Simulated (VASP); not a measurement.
BaF2, 3 atoms in the cell. The structure is cubic, space group Fm-3m (No. 225). Conventional cell: a = 5.751 Å, b = 5.751 Å, c = 5.751 Å, α = 90.00°, β = 90.00°, γ = 90.00°. Ba (site symmetry m-3m) has 8 F at 2.49 Å within 3.3 Å. Within 3.3 Å of F (site symmetry -43m) lie 4 Ba at 2.49 Å and 6 F at 2.88 Å. 

| Quantity | Value |
| --- | --- |
| Program | VASP 6.6.1 |
| Task | single point |
| Functional | PBE |
| Potentials or basis | VASP PAW PBE potentials, release 64 (Ba_sv, F) |
| Cutoff | 600 eV |
| k mesh | 8 × 8 × 8 |
| Occupations | fermi-dirac, width 0.02 eV |
| Spin | no spin polarisation |
| Dipole correction | no |
| Further INCAR settings | ALGO = Normal; EDIFF = 1e-06; NBANDS = 19 |

Potentials or basis: VASP PAW PBE potentials, release 64 (Ba_sv, F).

The run is started by

```bash
$ cat potpaw_PBE.64/Ba_sv/POTCAR potpaw_PBE.64/F/POTCAR > POTCAR
$ mpirun -np 1 vasp_std > vasp.out
```

Hardware: 1 thread of Intel Xeon 8259CL, with other jobs on the host.

Task: Estimate the wall time of this run.

Result: Run time: 45 s on 1 thread of Intel Xeon 8259CL, on a shared host, peak memory 0.19 GiB. Counts: scf iterations 13, k points 29.
